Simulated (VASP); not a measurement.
The system is ZnSe.

```
Zn Se
1.0
     0.00000    2.83244    2.83244
     2.83244    0.00000    2.83244
     2.83244    2.83244    0.00000
Zn Se
1 1
Direct
  0.00000 0.00000 0.00000
  0.25000 0.25000 0.25000
```

```yaml
Program: VASP 6.6.1
Task: relaxation of cell and atoms
Functional: PBE
Potentials_or_basis: VASP PAW PBE potentials, release 64 (Zn, Se)
Cutoff: 500 eV
k_mesh: 8 × 8 × 8
Occupations: gaussian, width 0.02 eV
Spin: no spin polarisation
```

At the start: pressure 2.4 GPa; volume 22.72 Å³/atom.

Question: Where does the relaxation end?

Answer: Over 3 steps the energy falls by 6.6 meV/atom and the volume is 23.63 Å³/atom (+4.0 %); space group F-43m (No. 216, to 0.1 Å) before and after.

Step by step:
| step | energy change (eV) | largest force (eV/Å) | pressure (GPa) | volume (Å³) |
| --- | --- | --- | --- | --- |
| 1 | 0.0000 | 0.0000 | 2.45 | 45.45 |
| 2 | -0.0123 | 0.0000 | -0.60 | 47.77 |
| 3 | -0.0132 | 0.0000 | 0.01 | 47.25 |

Final structure:
```cif
data_structure
_symmetry_space_group_name_H-M 'P 1'
_symmetry_Int_Tables_number 1
_cell_length_a 4.0580
_cell_length_b 4.0580
_cell_length_c 4.0580
_cell_angle_alpha 60.000
_cell_angle_beta 60.000
_cell_angle_gamma 60.000
_cell_volume 47.25
loop_
_atom_site_label
_atom_site_type_symbol
_atom_site_fract_x
_atom_site_fract_y
_atom_site_fract_z
_atom_site_occupancy
Zn1 Zn 0.00000 0.00000 0.00000 1
Se1 Se 0.25000 0.25000 0.25000 1
```

Timing: the PBE cell relaxation behind this (2 atoms in its input) took 92 s of wall time on one MPI rank of Intel Xeon 8481C. The command was `mpirun -np 1 vasp_std > vasp.out`. The host was shared, so the time is rough.
